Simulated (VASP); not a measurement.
Input of a VASP 6.6.1 run:

Contents of INCAR:

```
  ALGO = Normal
  EDIFF = 1E-7
  EDIFFG = -0.001
  ENCUT = 600
  GGA = PE
  IBRION = 2
  ISIF = 4
  ISMEAR = -1
  LASPH = T
  LCHARG = F
  LREAL = F
  LWAVE = F
  NELM = 100
  NSW = 80
  PREC = Accurate
  SIGMA = 0.15
```

Contents of KPOINTS:

```
k-points
0
Gamma
  12 12 4
```

POSCAR

```
In2O
1.0
    3.4100142269      0.0000000000      0.0000000000
   -1.7050071135      2.9531589478      0.0000000000
    0.0000000000      0.0000000000     12.6186449668
In O
4 2
Direct
    0.0000000000      0.0000000000      0.3826865678
    0.0000000000      0.0000000000      0.6173134322
    0.6666666667      0.3333333333      0.1160367302
    0.3333333333      0.6666666667      0.8839632698
    0.6666666667      0.3333333333      0.3070936534
    0.3333333333      0.6666666667      0.6929063466
```

Potentials or basis: VASP PAW PBE potentials, release 64 (In_d, O).

Run with:

```bash
$ cat potpaw_PBE.64/In_d/POTCAR potpaw_PBE.64/O/POTCAR > POTCAR
$ mpirun -np 1 vasp_std > vasp.out
```

(1) What does it give for the band gap on the k mesh?

## Answers

(1) zero (bands 32 and 33 overlap by 1.49 eV).

Caveat: spin-orbit coupling is left out, which moves the levels of the heavy elements.

Time and hardware: the PBE cell relaxation behind this (6 atoms in its input) took 89 min on one MPI rank of AMD EPYC 7R43 (Zen 3). The host was shared with other jobs.
